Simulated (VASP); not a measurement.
# KCaCl3 (P4/mmm) in VASP: further runs

Runs on KCaCl3. Level: LDA. Tasks: single point.

All numbers are computed with VASP 6.6.1; they aren't measurements. Logs are shortened: lines on timing, memory, paths and dates and some standing lists are left out, and cuts for length are marked.

### Step 1. The cell of the first run

The structure is tetragonal, space group P4/mmm (No. 123). The conventional cell has a = 5.394 Å, b = 5.394 Å, c = 5.825 Å, α = 90.00°, β = 90.00°, γ = 90.00°. K (site symmetry 4/mmm) has 12 Cl at 3.81 to 3.97 Å and 8 Ca at 4.80 Å within 5.0 Å. Within 3.6 Å of Ca (site symmetry 4/mmm) lie 6 Cl at 2.70 to 2.91 Å. Cl (site symmetry mmm) has 2 Ca at 2.70 Å within 3.6 Å. Cl (site symmetry 4/mmm) has 2 Ca at 2.91 Å and 4 K at 3.81 Å and 8 Cl at 3.97 Å within 4.0 Å.

### Step 2. Single point, LDA (strain +0.000 along x and y, +0.080 along z)

Contents of INCAR:

```
ALGO = Normal
EDIFF = 1E-6
ENCUT = 520
ISIF = 2
ISMEAR = 0
LASPH = True
LCHARG = False
LREAL = False
LWAVE = False
NBANDS = 28
NELM = 60
PREC = Accurate
SIGMA = 0.05
```

Contents of KPOINTS:

```
k-points
0
Gamma
  4 4 4
```

Contents of POSCAR:

```
KCaCl3
1.0
    5.3935230000      0.0000000000      0.0000000000
    0.0000000000      5.3935230000      0.0000000000
    0.0000000000      0.0000000000      5.8250048400
K Ca Cl
1 1 3
Direct
    0.0000000000      0.0000000000      0.0000000000
    0.5000000000      0.5000000000      0.5000000000
    0.0000000000      0.5000000000      0.5000000000
    0.5000000000      0.0000000000      0.5000000000
    0.5000000000      0.5000000000      0.0000000000
```

Potentials or basis: VASP PAW LDA potentials, release 64 (K_sv, Ca_sv, Cl).

Started as:

```
$ cat potpaw_LDA.64/K_sv/POTCAR potpaw_LDA.64/Ca_sv/POTCAR potpaw_LDA.64/Cl/POTCAR > POTCAR
$ mpirun -np 1 vasp_std > vasp.out
```

OUTCAR:

```text
EDIFF = 1E-6
   ENCUT = 520
   ISIF = 2
   ISMEAR = 0
   LASPH = True
   LREAL = False
   NELM = 60
   PREC = Accurate

 ion  position               nearest neighbor table
   1  0.000  0.000  0.000-
   2  0.500  0.500  0.500-   3 2.70   4 2.70   4 2.70   3 2.70   5 2.91   5 2.91
   3  0.000  0.500  0.500-   2 2.70   2 2.70
   4  0.500  0.000  0.500-   2 2.70   2 2.70
   5  0.500  0.500  0.000-   2 2.91   2 2.91

  LATTYP: Found a simple tetragonal cell.
 ALAT       =     5.3935230000
 C/A-ratio  =     1.0800000000

  Lattice vectors:

 A1 = (   5.3935230000,   0.0000000000,   0.0000000000)
 A2 = (   0.0000000000,   5.3935230000,   0.0000000000)
 A3 = (   0.0000000000,   0.0000000000,   5.8250048400)

Analysis of symmetry for initial positions (statically):
=====================================================================
 Subroutine PRICEL returns:
 Original cell was already a primitive cell.

 Routine SETGRP: Setting up the symmetry group for a
 simple tetragonal supercell.

 Subroutine GETGRP returns: Found 16 space group operations
 (whereof 16 operations were pure point group operations)
 out of a pool of 16 trial point group operations.

The static configuration has the point symmetry D_4h.

Analysis of symmetry for dynamics (positions and initial velocities):
=====================================================================
 Subroutine PRICEL returns:
 Original cell was already a primitive cell.

 Routine SETGRP: Setting up the symmetry group for a
 simple tetragonal supercell.

 Subroutine GETGRP returns: Found 16 space group operations
 (whereof 16 operations were pure point group operations)
 out of a pool of 16 trial point group operations.

The dynamic configuration has the point symmetry D_4h.

 Subroutine INISYM returns: Found 16 space group operations
 (whereof 16 operations are pure point group operations),
 and found     1 'primitive' translations

----------------------------------------------------------------------------------------

                                     Primitive cell

  volume of cell :     169.4499

  direct lattice vectors                    reciprocal lattice vectors
     5.393523000  0.000000000  0.000000000     0.185407571  0.000000000  0.000000000
     0.000000000  5.393523000  0.000000000     0.000000000  0.185407571  0.000000000
     0.000000000  0.000000000  5.825004840     0.000000000  0.000000000  0.171673677

  length of vectors
     5.393523000  5.393523000  5.825004840     0.185407571  0.185407571  0.171673677

  position of ions in fractional coordinates (direct lattice)
     0.000000000  0.000000000  0.000000000
     0.500000000  0.500000000  0.500000000
     0.000000000  0.500000000  0.500000000
     0.500000000  0.000000000  0.500000000
     0.500000000  0.500000000  0.000000000

  ion indices of the primitive-cell ions
   primitive index   ion index
                 1           1
                 2           2
                 3           3
                 4           4
                 5           5

----------------------------------------------------------------------------------------

 KPOINTS: k-points

Automatic generation of k-mesh.
 Grid dimensions read from file:
 generate k-points for:    4    4    4

 Generating k-lattice:

  Cartesian coordinates                     Fractional coordinates (reciprocal lattice)
     0.046351893  0.000000000  0.000000000     0.250000000  0.000000000  0.000000000
     0.000000000  0.046351893  0.000000000     0.000000000  0.250000000  0.000000000
     0.000000000  0.000000000  0.042918419     0.000000000  0.000000000  0.250000000

  Length of vectors
     0.046351893  0.046351893  0.042918419

  Shift w.r.t. Gamma in fractional coordinates (k-lattice)
     0.000000000  0.000000000  0.000000000

 Subroutine IBZKPT returns following result:
 ===========================================

 Found     18 irreducible k-points:

 Following reciprocal coordinates:
            Coordinates               Weight
  0.000000  0.000000  0.000000      1.000000
  0.250000  0.000000  0.000000      4.000000
  0.500000  0.000000  0.000000      2.000000
  0.250000  0.250000  0.000000      4.000000
  0.500000  0.250000  0.000000      4.000000
  0.500000  0.500000  0.000000      1.000000
[... 10 lines left out ...]
  0.500000  0.250000  0.500000      4.000000
  0.500000  0.500000  0.500000      1.000000
   k-points           NKPTS =     18   k-points in BZ     NKDIM =     18   number of bands    NBANDS=     28
   number of dos      NEDOS =    301   number of ions     NIONS =      5
   total plane-waves  NPLWV =  76800
   dimension x,y,z NGX =    40 NGY =   40 NGZ =   48
   dimension x,y,z NGXF=    80 NGYF=   80 NGZF=   96
   ions per type =               1   1   3
   NGX,Y,Z   is equivalent  to a cutoff of  12.33, 12.33, 13.70 a.u.
   NGXF,Y,Z  is equivalent  to a cutoff of  24.66, 24.66, 27.40 a.u.
 SYSTEM =  unknown system
   PREC   = accura    normal or accurate (medium, high low for compatibility)
   ISTART =      0    job   : 0-new  1-cont  2-samecut
   ICHARG =      2    charge: 1-file 2-atom 10-const
   ISPIN  =      1    spin polarized calculation?
   LNONCOLLINEAR =      F non collinear calculations
   LSORBIT =      F    spin-orbit coupling
   LASPH  =      T    aspherical Exc in radial PAW
   ENCUT  =  520.0 eV  38.22 Ry    6.18 a.u.  10.03 10.03 10.83*2*pi/ulx,y,z
   NELM   =     60;   NELMIN=  2; NELMDL= -5     # of ELM steps
   EDIFF  = 0.1E-05   stopping-criterion for ELM
   LREAL  =      F    real-space projection
   EDIFFG = 0.1E-04   stopping-criterion for IOM
   NSW    =      0    number of steps for IOM
   IBRION =     -1    ionic relax: 0-MD 1-quasi-New 2-CG
   NFREE  =      0    steps in history (QN), initial steepest desc. (CG)
   ISIF   =      2    stress and relaxation
   ISYM   =      2    0-nonsym 1-usesym 2-fastsym
   POTIM  = 0.5000    time-step for ionic-motion
   TEBEG  =    0.0;   TEEND  =   0.0 temperature during run
   PSTRESS=    0.0 pullay stress
   NELECT =      40.0000    total number of electrons
   NUPDOWN=      -1.0000    fix difference up-down
   EMIN   =  10.00;   EMAX   =-10.00  energy-range for DOS
   EFERMI =   0.00;   METHOD = LEGACY
   ISMEAR =     0;   SIGMA  =   0.05  broadening in eV -4-tet -1-fermi 0-gaus
   EFERMI_NEDOS =   21; number of points for ismear=-14 and -15
   IALGO  =     38    algorithm
   IMIX   =      4    mixing-type and parameters
     AMIX     =   0.40;   BMIX     =  1.00
     AMIX_MAG =   1.60;   BMIX_MAG =  1.00
  volume/ion in A,a.u.               =      33.89       228.70
  Fermi-wavevector in a.u.,A,eV,Ry     =   1.011768  1.911965 13.927943  1.023675
  Thomas-Fermi vector in A             =   2.144838
   LORBIT       =      0    0 simple, 1 ext, 2 COOP (PROOUT), +10 PAW based schemes
   GGA     = CA    functional components
   LHFCALC =     F    Hartree Fock is set to
   AEXX    =    0.0000 exact exchange contribution
   IVDW    =     0    specifies the selected vdW correction
   LEPSILON=     F    determine dielectric tensor
   LRPA    =     F    only Hartree local field effects (RPA)
 non-spin polarized calculation
 Gauss-broadening in eV      SIGMA  =   0.05
  energy-cutoff  :      520.00
  volume of cell :      169.45
 maximum number of plane-waves:      4628
   NGX = 21   NGY = 21   NGZ = 21

 number of electron      39.9999998 magnetization

 Free energy of the ion-electron system (eV)
  ---------------------------------------------------
  ext. energy  EPLUGINS =         0.00000000
  ---------------------------------------------------
  free energy    TOTEN  =       -20.80112308 eV

  energy without entropy =      -20.80112308  energy(sigma->0) =      -20.80112308

 E-fermi :  -1.3844     XC(G=0):  -7.7642

 val. band max:       -1.6534322451   @ k =   0.5000   0.5000   0.5000
 cond. band min:       2.4762835134   @ k =   0.0000   0.0000   0.0000
 fundamental gap:      4.1297157585
 Fermi energy:        -1.3844125865

 k-point     1 :       0.0000    0.0000    0.0000
  band No.  band energies     occupation
      1     -39.6611      2.00000
      2     -29.8347      2.00000
      3     -20.9963      2.00000
      4     -20.9963      2.00000
      5     -20.9804      2.00000
      6     -14.3919      2.00000
[... 20 lines left out ...]
     27       5.0717      0.00000
     28       5.2050      0.00000

 k-point     2 :       0.2500    0.0000    0.0000
  band No.  band energies     occupation
      1     -39.6609      2.00000
      2     -29.8346      2.00000
      3     -21.0141      2.00000
      4     -20.9961      2.00000
      5     -20.9802      2.00000
      6     -14.3273      2.00000
[... 20 lines left out ...]
     27       5.3562      0.00000
     28       5.6306      0.00000

 k-point     3 :       0.5000    0.0000    0.0000
  band No.  band energies     occupation
      1     -39.6608      2.00000
      2     -29.8345      2.00000
      3     -21.0317      2.00000
      4     -20.9959      2.00000
      5     -20.9800      2.00000
      6     -14.2753      2.00000
[... 20 lines left out ...]
     27       5.6053      0.00000
     28       6.1787      0.00000

 k-point     4 :       0.2500    0.2500    0.0000
  band No.  band energies     occupation
      1     -39.6608      2.00000
      2     -29.8345      2.00000
      3     -21.0139      2.00000
      4     -21.0138      2.00000
      5     -20.9800      2.00000
      6     -14.2492      2.00000
[... 392 lines left out ...]
     27       6.1669      0.00000
     28       6.2338      0.00000

 k-point    17 :       0.5000    0.2500    0.5000
  band No.  band energies     occupation
      1     -39.6607      2.00000
      2     -29.8344      2.00000
      3     -21.0313      2.00000
      4     -21.0135      2.00000
      5     -20.9908      2.00000
      6     -14.1453      2.00000
[... 20 lines left out ...]
     27       5.6668      0.00000
     28       6.2093      0.00000

 k-point    18 :       0.5000    0.5000    0.5000
  band No.  band energies     occupation
      1     -39.6606      2.00000
      2     -29.8343      2.00000
      3     -21.0311      2.00000
      4     -21.0311      2.00000
      5     -20.9906      2.00000
      6     -14.0580      2.00000
[... 20 lines left out ...]
     27       5.4543      0.00000
     28       6.6343      0.00000

------------------------ aborting loop because EDIFF is reached ----------------------------------------

  FORCE on cell =-STRESS in cart. coord.  units (eV):
  Direction    XX          YY          ZZ          XY          YZ          ZX
  --------------------------------------------------------------------------------------
  -------------------------------------------------------------------------------------
  Total       -3.1039381     -3.1039381     -5.0607248      0.0000000     -0.0000000      0.0000000
  in kB      -29.3482546    -29.3482546    -47.8499999      0.0000000     -0.0000000      0.0000000
  external PRESSURE =     -35.5155030 kB  Pullay stress =       0.0000000 kB

 VOLUME and BASIS-vectors are now :
 -----------------------------------------------------------------------------
  energy-cutoff  :      520.00
  volume of cell :      169.45
      direct lattice vectors                 reciprocal lattice vectors
     5.393523000  0.000000000  0.000000000     0.185407571  0.000000000  0.000000000
     0.000000000  5.393523000  0.000000000     0.000000000  0.185407571  0.000000000
     0.000000000  0.000000000  5.825004840     0.000000000  0.000000000  0.171673677

 POSITION                                       TOTAL-FORCE (eV/Angst)
 -----------------------------------------------------------------------------------
      0.00000      0.00000      0.00000         0.000000      0.000000      0.000000
      2.69676      2.69676      2.91250         0.000000      0.000000      0.000000
      0.00000      2.69676      2.91250         0.000000      0.000000      0.000000
      2.69676      0.00000      2.91250         0.000000      0.000000      0.000000
      2.69676      2.69676      0.00000         0.000000      0.000000      0.000000
 -----------------------------------------------------------------------------------
    total drift:                                0.000000      0.000000     -0.000000

  FREE ENERGIE OF THE ION-ELECTRON SYSTEM (eV)
  ---------------------------------------------------
  free  energy   TOTEN  =       -20.8011230795 eV

  energy  without entropy=      -20.8011230795  energy(sigma->0) =      -20.80112308
```

It took 40 s on 1 thread of Intel Xeon 8481C, shared host; peak memory 0.26 GiB.

Results:

```
Free energy            : -20.8011 eV
Pressure               : -3.6 GPa
Band gap on the k mesh : 4.13 eV (least direct gap 4.45 eV)
```

Levels at points of the mesh, in eV from the valence-band top:
| k point | band 16 | band 17 | band 18 | band 19 | band 20 | band 21 | band 22 | band 23 | band 24 | band 25 |
| --- | --- | --- | --- | --- | --- | --- | --- | --- | --- | --- |
| (0.00, 0.00, 0.00) | -0.47 | -0.47 | -0.33 | -0.33 | -0.32 | 4.13 | 5.30 | 5.31 | 5.31 | 6.42 |
| (0.50, 0.00, 0.00) | -0.93 | -0.86 | -0.62 | -0.41 | -0.39 | 5.48 | 5.75 | 6.00 | 6.32 | 6.37 |
| (0.50, 0.50, 0.00) | -0.94 | -0.94 | -0.69 | -0.69 | -0.01 | 6.23 | 6.44 | 6.44 | 6.67 | 7.17 |
| (0.00, 0.00, 0.50) | -0.65 | -0.64 | -0.64 | -0.40 | -0.40 | 5.39 | 5.69 | 6.02 | 6.02 | 6.07 |
| (0.50, 0.00, 0.50) | -0.88 | -0.86 | -0.85 | -0.66 | -0.10 | 6.09 | 6.35 | 6.53 | 6.69 | 7.12 |
| (0.50, 0.50, 0.50) | -1.45 | -1.18 | -0.08 | -0.08 | 0.00 | 5.84 | 6.87 | 6.87 | 6.87 | 6.93 |

Caveat: the cell differs from its parent crystal (strain +0.000 along x and y, +0.080 along z); the cell stands under tension.

### Step 3. Single point, LDA (strain -0.080 along x and y, +0.080 along z)

Contents of INCAR:

```
ALGO = Normal
EDIFF = 1E-6
ENCUT = 520
GGA = CA
ISIF = 2
ISMEAR = 0
LASPH = True
LCHARG = True
LELF = True
LREAL = False
LVHAR = True
LWAVE = False
NBANDS = 28
NELM = 80
PREC = Accurate
SIGMA = 0.05
```

KPOINTS is that of step 2.

POSCAR, as its differences from that of step 2:

```diff
@@ -2,4 +2,4 @@
 1.0
-    5.3935230000      0.0000000000      0.0000000000
-    0.0000000000      5.3935230000      0.0000000000
+    4.9620411600      0.0000000000      0.0000000000
+    0.0000000000      4.9620411600      0.0000000000
     0.0000000000      0.0000000000      5.8250048400
```

Potentials or basis: VASP PAW LDA potentials, release 64 (K_sv, Ca_sv, Cl).

Started as:

```
$ cat potpaw_LDA.64/K_sv/POTCAR potpaw_LDA.64/Ca_sv/POTCAR potpaw_LDA.64/Cl/POTCAR > POTCAR
$ mpirun -np 1 vasp_std > vasp.out
```

Run time: 26 s. Hardware: 1 thread of Intel Xeon 8481C, shared host; peak memory 0.25 GiB.

It converged, with:

```yaml
Free_energy: -20.8229 eV
Pressure: 1.2 GPa
Band_gap_on_the_k_mesh: 4.22 eV (least direct gap 4.63 eV)
```

Stress tensor (GPa, compression positive):
```
 3.89  0.00  0.00
 0.00  3.89  0.00
 0.00  0.00 -4.30
```

Levels at points of the mesh, in eV from the valence-band top:
```tsv
k point	band 16	band 17	band 18	band 19	band 20	band 21	band 22	band 23	band 24	band 25
(0.00, 0.00, 0.00)	-0.74	-0.74	-0.51	-0.41	-0.41	4.22	5.16	5.20	5.20	6.37
(0.50, 0.00, 0.00)	-1.48	-1.35	-1.04	-0.65	-0.61	5.48	5.89	6.48	6.82	6.92
(0.50, 0.50, 0.00)	-1.50	-1.25	-1.05	-1.05	0.00	6.42	7.05	7.05	7.18	7.88
(0.00, 0.00, 0.50)	-1.00	-0.91	-0.91	-0.47	-0.47	5.24	5.83	5.99	5.99	6.56
(0.50, 0.00, 0.50)	-1.30	-1.28	-1.27	-0.97	-0.43	6.12	6.84	6.96	7.55	7.56
(0.50, 0.50, 0.50)	-1.99	-1.42	-0.38	-0.38	0.00	5.86	6.84	6.84	7.07	7.59
```

Caveat: the cell differs from its parent crystal (strain -0.080 along x and y, +0.080 along z); the stress differs along the axes, from -4 to 4 GPa. A k mesh can miss the band edges.
